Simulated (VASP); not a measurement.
# ThBr3 (Pm-3m) in VASP: notebook

ThBr3 is run at these levels: PBEsol; tasks: single point.

Everything below comes from runs of VASP 6.6.1. Logs are shortened: lines on timing, memory, paths and dates and some standing lists are left out, and cuts for length are marked.

### 1 The cell of the first run

It takes space group Pm-3m (No. 221, cubic). The conventional cell has a = 6.297 Å, b = 6.297 Å, c = 6.297 Å, α = 90.00°, β = 90.00°, γ = 90.00°. Within 4.1 Å of Th (site symmetry m-3m) lie 6 Br at 3.15 Å. Within 4.1 Å of Br (site symmetry 4/mmm) lie 2 Th at 3.15 Å.

### 2 Single point, PBEsol

INCAR reads:

```
  ALGO = Normal
  EDIFF = 1E-6
  ENCUT = 520
  GGA = PS
  ISIF = 2
  ISMEAR = 0
  LASPH = True
  LCHARG = True
  LELF = True
  LREAL = False
  LVHAR = True
  LWAVE = False
  NBANDS = 24
  NELM = 100
  PREC = Accurate
  SIGMA = 0.05
```

KPOINTS reads:

```
k-points
0
Gamma
  4 4 4
```

POSCAR reads:

```
ThBr3
1.0
    6.2974488705      0.0000000000      0.0000000000
    0.0000000000      6.2974488705      0.0000000000
    0.0000000000      0.0000000000      6.2974488705
Th Br
1 3
Direct
    0.0000000000      0.0000000000      0.0000000000
    0.5000000000      0.0000000000      0.0000000000
    0.0000000000      0.0000000000      0.5000000000
    0.0000000000      0.5000000000      0.0000000000
```

Potentials or basis: VASP PAW PBE potentials, release 64 (Th, Br).

The run is started by

```sh
$ cat potpaw_PBE.64/Th/POTCAR potpaw_PBE.64/Br/POTCAR > POTCAR
$ mpirun -np 1 vasp_std > vasp.out
```

OUTCAR:

```text
EDIFF = 1E-6
   ENCUT = 520
   GGA = PS
   ISIF = 2
   ISMEAR = 0
   LASPH = True
   LREAL = False
   NELM = 100
   PREC = Accurate

 ion  position               nearest neighbor table
   1  0.000  0.000  0.000-   2 3.15   3 3.15   4 3.15   3 3.15   4 3.15   2 3.15
   2  0.500  0.000  0.000-   1 3.15   1 3.15
   3  0.000  0.000  0.500-   1 3.15   1 3.15
   4  0.000  0.500  0.000-   1 3.15   1 3.15

  LATTYP: Found a simple cubic cell.
 ALAT       =     6.2974488705

  Lattice vectors:

 A1 = (   6.2974488705,   0.0000000000,   0.0000000000)
 A2 = (   0.0000000000,   6.2974488705,   0.0000000000)
 A3 = (   0.0000000000,   0.0000000000,   6.2974488705)

Analysis of symmetry for initial positions (statically):
=====================================================================
 Subroutine PRICEL returns:
 Original cell was already a primitive cell.

 Routine SETGRP: Setting up the symmetry group for a
 simple cubic supercell.

 Subroutine GETGRP returns: Found 48 space group operations
 (whereof 48 operations were pure point group operations)
 out of a pool of 48 trial point group operations.

The static configuration has the point symmetry O_h .

Analysis of symmetry for dynamics (positions and initial velocities):
=====================================================================
 Subroutine PRICEL returns:
 Original cell was already a primitive cell.

 Routine SETGRP: Setting up the symmetry group for a
 simple cubic supercell.

 Subroutine GETGRP returns: Found 48 space group operations
 (whereof 48 operations were pure point group operations)
 out of a pool of 48 trial point group operations.

The dynamic configuration has the point symmetry O_h .

 Subroutine INISYM returns: Found 48 space group operations
 (whereof 48 operations are pure point group operations),
 and found     1 'primitive' translations

----------------------------------------------------------------------------------------

                                     Primitive cell

  volume of cell :     249.7434

  direct lattice vectors                    reciprocal lattice vectors
     6.297448871  0.000000000  0.000000000     0.158794461  0.000000000  0.000000000
     0.000000000  6.297448871  0.000000000     0.000000000  0.158794461  0.000000000
     0.000000000  0.000000000  6.297448871     0.000000000  0.000000000  0.158794461

  length of vectors
     6.297448871  6.297448871  6.297448871     0.158794461  0.158794461  0.158794461

  position of ions in fractional coordinates (direct lattice)
     0.000000000  0.000000000  0.000000000
     0.500000000  0.000000000  0.000000000
     0.000000000  0.000000000  0.500000000
     0.000000000  0.500000000  0.000000000

  ion indices of the primitive-cell ions
   primitive index   ion index
                 1           1
                 2           2
                 3           3
                 4           4

----------------------------------------------------------------------------------------

 KPOINTS: k-points

Automatic generation of k-mesh.
 Grid dimensions read from file:
 generate k-points for:    4    4    4

 Generating k-lattice:

  Cartesian coordinates                     Fractional coordinates (reciprocal lattice)
     0.039698615  0.000000000  0.000000000     0.250000000  0.000000000  0.000000000
     0.000000000  0.039698615  0.000000000     0.000000000  0.250000000  0.000000000
     0.000000000  0.000000000  0.039698615     0.000000000  0.000000000  0.250000000

  Length of vectors
     0.039698615  0.039698615  0.039698615

  Shift w.r.t. Gamma in fractional coordinates (k-lattice)
     0.000000000  0.000000000  0.000000000

 Subroutine IBZKPT returns following result:
 ===========================================

 Found     10 irreducible k-points:

 Following reciprocal coordinates:
            Coordinates               Weight
  0.000000  0.000000  0.000000      1.000000
  0.250000  0.000000  0.000000      6.000000
  0.500000  0.000000  0.000000      3.000000
  0.250000  0.250000  0.000000     12.000000
  0.500000  0.250000  0.000000     12.000000
  0.500000  0.500000  0.000000      3.000000
  0.250000  0.250000  0.250000      8.000000
  0.500000  0.250000  0.250000     12.000000
  0.500000  0.500000  0.250000      6.000000
  0.500000  0.500000  0.500000      1.000000
   k-points           NKPTS =     10   k-points in BZ     NKDIM =     10   number of bands    NBANDS=     24
   number of dos      NEDOS =    301   number of ions     NIONS =      4
   total plane-waves  NPLWV = 110592
   dimension x,y,z NGX =    48 NGY =   48 NGZ =   48
   dimension x,y,z NGXF=    96 NGYF=   96 NGZF=   96
   ions per type =               1   3
   NGX,Y,Z   is equivalent  to a cutoff of  12.67, 12.67, 12.67 a.u.
   NGXF,Y,Z  is equivalent  to a cutoff of  25.34, 25.34, 25.34 a.u.
 SYSTEM =  unknown system
   PREC   = accura    normal or accurate (medium, high low for compatibility)
   ISTART =      0    job   : 0-new  1-cont  2-samecut
   ICHARG =      2    charge: 1-file 2-atom 10-const
   ISPIN  =      1    spin polarized calculation?
   LNONCOLLINEAR =      F non collinear calculations
   LSORBIT =      F    spin-orbit coupling
   LASPH  =      T    aspherical Exc in radial PAW
   ENCUT  =  520.0 eV  38.22 Ry    6.18 a.u.  11.71 11.71 11.71*2*pi/ulx,y,z
   NELM   =    100;   NELMIN=  2; NELMDL= -5     # of ELM steps
   EDIFF  = 0.1E-05   stopping-criterion for ELM
   LREAL  =      F    real-space projection
   EDIFFG = 0.1E-04   stopping-criterion for IOM
   NSW    =      0    number of steps for IOM
   IBRION =     -1    ionic relax: 0-MD 1-quasi-New 2-CG
   NFREE  =      0    steps in history (QN), initial steepest desc. (CG)
   ISIF   =      2    stress and relaxation
   ISYM   =      2    0-nonsym 1-usesym 2-fastsym
   POTIM  = 0.5000    time-step for ionic-motion
   TEBEG  =    0.0;   TEEND  =   0.0 temperature during run
   PSTRESS=    0.0 pullay stress
   NELECT =      33.0000    total number of electrons
   NUPDOWN=      -1.0000    fix difference up-down
   EMIN   =  10.00;   EMAX   =-10.00  energy-range for DOS
[... 5 lines left out ...]
     AMIX     =   0.40;   BMIX     =  1.00
     AMIX_MAG =   1.60;   BMIX_MAG =  1.00
  volume/ion in A,a.u.               =      62.44       421.34
  Fermi-wavevector in a.u.,A,eV,Ry     =   0.833838  1.575725  9.459930  0.695285
  Thomas-Fermi vector in A             =   1.947129
   LORBIT       =      0    0 simple, 1 ext, 2 COOP (PROOUT), +10 PAW based schemes
   GGA     = PS    functional components
   LHFCALC =     F    Hartree Fock is set to
   AEXX    =    0.0000 exact exchange contribution
   IVDW    =     0    specifies the selected vdW correction
   LEPSILON=     F    determine dielectric tensor
   LRPA    =     F    only Hartree local field effects (RPA)
 non-spin polarized calculation
 Gauss-broadening in eV      SIGMA  =   0.05
  energy-cutoff  :      520.00
  volume of cell :      249.74
 maximum number of plane-waves:      6776
 NGX is ok and might be reduce to    48
   NGX = 23   NGY = 23   NGZ = 23

 number of electron      33.0000001 magnetization

 Free energy of the ion-electron system (eV)
  ---------------------------------------------------
  ext. energy  EPLUGINS =         0.00000000
  ---------------------------------------------------
  free energy    TOTEN  =       -17.76492374 eV

  energy without entropy =      -17.73873675  energy(sigma->0) =      -17.75183024

 E-fermi :   0.5065     XC(G=0):  -5.8315

 val. band max:        0.5010156808   @ k =   0.2500   0.2500   0.0000
 cond. band min:       0.5214810281   @ k =   0.2500   0.0000   0.0000
 fundamental gap:      0.0204653472
 Fermi energy:         0.5065120360

 k-point     1 :       0.0000    0.0000    0.0000
  band No.  band energies     occupation
      1     -41.4468      2.00000
      2     -19.2903      2.00000
      3     -19.2903      2.00000
      4     -19.2903      2.00000
      5     -15.7923      2.00000
      6     -15.6901      2.00000
[... 16 lines left out ...]
     23       0.8308      0.00000
     24       0.8341      0.00000

 k-point     2 :       0.2500    0.0000    0.0000
  band No.  band energies     occupation
      1     -41.4468      2.00000
      2     -19.3341      2.00000
      3     -19.2901      2.00000
      4     -19.2901      2.00000
      5     -15.7655      2.00000
      6     -15.6898      2.00000
[... 16 lines left out ...]
     23       0.8921      0.00000
     24       0.8924      0.00000

 k-point     3 :       0.5000    0.0000    0.0000
  band No.  band energies     occupation
      1     -41.4468      2.00000
      2     -19.3760      2.00000
      3     -19.2898      2.00000
      4     -19.2898      2.00000
      5     -15.7582      2.00000
      6     -15.6896      2.00000
[... 16 lines left out ...]
     23       1.0073      0.00000
     24       1.1470      0.00000

 k-point     4 :       0.2500    0.2500    0.0000
  band No.  band energies     occupation
      1     -41.4468      2.00000
      2     -19.3340      2.00000
      3     -19.3338      2.00000
      4     -19.2898      2.00000
      5     -15.7344      2.00000
      6     -15.6090      2.00000
[... 16 lines left out ...]
     23       0.8127      0.00000
     24       0.9537      0.00000

 k-point     5 :       0.5000    0.2500    0.0000
  band No.  band energies     occupation
      1     -41.4468      2.00000
      2     -19.3757      2.00000
      3     -19.3336      2.00000
      4     -19.2896      2.00000
      5     -15.7285      2.00000
      6     -15.5969      2.00000
[... 16 lines left out ...]
     23       0.8066      0.00000
     24       1.0415      0.00000

 k-point     6 :       0.5000    0.5000    0.0000
  band No.  band energies     occupation
      1     -41.4468      2.00000
      2     -19.3755      2.00000
      3     -19.3755      2.00000
      4     -19.2893      2.00000
      5     -15.7236      2.00000
      6     -15.4784      2.00000
[... 16 lines left out ...]
     23       0.7925      0.00000
     24       1.1615      0.00000

 k-point     7 :       0.2500    0.2500    0.2500
  band No.  band energies     occupation
      1     -41.4468      2.00000
      2     -19.3338      2.00000
      3     -19.3335      2.00000
      4     -19.3335      2.00000
      5     -15.6370      2.00000
      6     -15.5841      2.00000
[... 16 lines left out ...]
     23       0.7241      0.00000
     24       1.1441      0.00000

 k-point     8 :       0.5000    0.2500    0.2500
  band No.  band energies     occupation
      1     -41.4468      2.00000
      2     -19.3755      2.00000
      3     -19.3335      2.00000
      4     -19.3333      2.00000
      5     -15.6192      2.00000
      6     -15.5839      2.00000
[... 16 lines left out ...]
     23       0.7232      0.00000
     24       1.2172      0.00000

 k-point     9 :       0.5000    0.5000    0.2500
  band No.  band energies     occupation
      1     -41.4467      2.00000
      2     -19.3752      2.00000
      3     -19.3752      2.00000
      4     -19.3331      2.00000
      5     -15.6014      2.00000
      6     -15.4781      2.00000
[... 16 lines left out ...]
     23       0.6817      0.00000
     24       1.5376      0.00000

 k-point    10 :       0.5000    0.5000    0.5000
  band No.  band energies     occupation
      1     -41.4467      2.00000
      2     -19.3749      2.00000
      3     -19.3749      2.00000
      4     -19.3749      2.00000
      5     -15.4779      2.00000
      6     -15.4779      2.00000
[... 16 lines left out ...]
     23       0.6733      0.00000
     24       1.8912      0.00000

------------------------ aborting loop because EDIFF is reached ----------------------------------------

  FORCE on cell =-STRESS in cart. coord.  units (eV):
  Direction    XX          YY          ZZ          XY          YZ          ZX
  --------------------------------------------------------------------------------------
  -------------------------------------------------------------------------------------
  Total       -7.6219982     -7.6219982     -7.6219982     -0.0000000      0.0000000     -0.0000000
  in kB      -48.8973672    -48.8973672    -48.8973672     -0.0000000      0.0000000     -0.0000000
  external PRESSURE =     -48.8973672 kB  Pullay stress =       0.0000000 kB

 VOLUME and BASIS-vectors are now :
 -----------------------------------------------------------------------------
  energy-cutoff  :      520.00
  volume of cell :      249.74
      direct lattice vectors                 reciprocal lattice vectors
     6.297448871  0.000000000  0.000000000     0.158794461  0.000000000  0.000000000
     0.000000000  6.297448871  0.000000000     0.000000000  0.158794461  0.000000000
     0.000000000  0.000000000  6.297448871     0.000000000  0.000000000  0.158794461

 POSITION                                       TOTAL-FORCE (eV/Angst)
 -----------------------------------------------------------------------------------
      0.00000      0.00000      0.00000         0.000000      0.000000      0.000000
      3.14872      0.00000      0.00000         0.000000      0.000000      0.000000
      0.00000      0.00000      3.14872         0.000000      0.000000      0.000000
      0.00000      3.14872      0.00000         0.000000      0.000000      0.000000
 -----------------------------------------------------------------------------------
    total drift:                               -0.000000     -0.000000      0.000000

  FREE ENERGIE OF THE ION-ELECTRON SYSTEM (eV)
  ---------------------------------------------------
  free  energy   TOTEN  =       -17.7649237359 eV

  energy  without entropy=      -17.7387367477  energy(sigma->0) =      -17.75183024
```

It took 68 s on 1 thread of AMD EPYC 7R13 (Zen 3), shared host; peak memory 0.32 GiB.

Results:

* Free energy: -17.7649 eV
* Pressure: -4.9 GPa
* Band gap on the k mesh: zero (an odd number of electrons rules out a gap without spin polarisation)

Caveat: the cell stands under tension; the PAW data sets were made with another functional, which shifts forces and pressure a little; spin-orbit coupling is left out, which moves the levels of the heavy elements; an odd number of electrons without spin polarisation forces a metal; a magnetic or distorted state may lie lower.

### 3 Single point, PBEsol

This run uses another cell than the first one, of 46.34 Å³/atom.

INCAR reads:

```
PREC = Accurate
ENCUT = 520
EDIFF = 1E-7
ISMEAR = 0
SIGMA = 0.05
LREAL = F
LASPH = T
NELM = 100
ALGO = Normal
ISIF = 2
LWAVE = F
LCHARG = F
GGA = PS
NBANDS = 24
```

KPOINTS reads:

```
regular mesh
0
Gamma
  6 6 6
```

POSCAR reads:

```
ThBr3
1.0
    5.7016768682      0.0000000000      0.0000000000
    0.0000000000      5.7016768682      0.0000000000
    0.0000000000      0.0000000000      5.7016768682
Th Br
1 3
Direct
    0.0000000000      0.0000000000      0.0000000000
    0.5000000000      0.0000000000      0.0000000000
    0.0000000000      0.0000000000      0.5000000000
    0.0000000000      0.5000000000      0.0000000000
```

Potentials or basis: VASP PAW PBE potentials, release 64 (Th, Br).

The run is started by

```sh
$ cat potpaw_PBE.64/Th/POTCAR potpaw_PBE.64/Br/POTCAR > POTCAR
$ mpirun -np 1 vasp_std > vasp.out
```

It took 87 s on 1 thread of AMD EPYC 7R13 (Zen 3), shared host; peak memory 0.28 GiB.

Results (log left out):

* Free energy: -19.1685 eV
* Pressure: -0.2 GPa
* Band gap on the k mesh: zero (an odd number of electrons rules out a gap without spin polarisation)

Levels at points of the mesh, in eV from the Fermi level:
```csv
k point,band 12,band 13,band 14,band 15,band 16,band 17,band 18,band 19,band 20,band 21
"(0.00, 0.00, 0.00)",-4.61,-4.61,-4.57,-4.57,-4.57,-0.40,-0.40,-0.40,0.76,1.06
"(0.50, 0.00, 0.00)",-4.94,-4.92,-4.65,-4.59,-4.59,-0.35,0.61,0.61,0.73,0.92
"(0.50, 0.50, 0.00)",-4.98,-4.85,-4.78,-4.78,-3.89,0.46,0.46,0.52,0.69,0.83
"(0.50, 0.50, 0.50)",-5.79,-5.79,-3.89,-3.89,-3.89,0.44,0.44,0.44,0.49,0.49
```

Caveat: the PAW data sets were made with another functional, which shifts forces and pressure a little; spin-orbit coupling is left out, which moves the levels of the heavy elements; an odd number of electrons without spin polarisation forces a metal; a magnetic or distorted state may lie lower.

[end of part 1 of 2]

The gap in the log of VASP goes by the Fermi energy; the results here count the filled bands.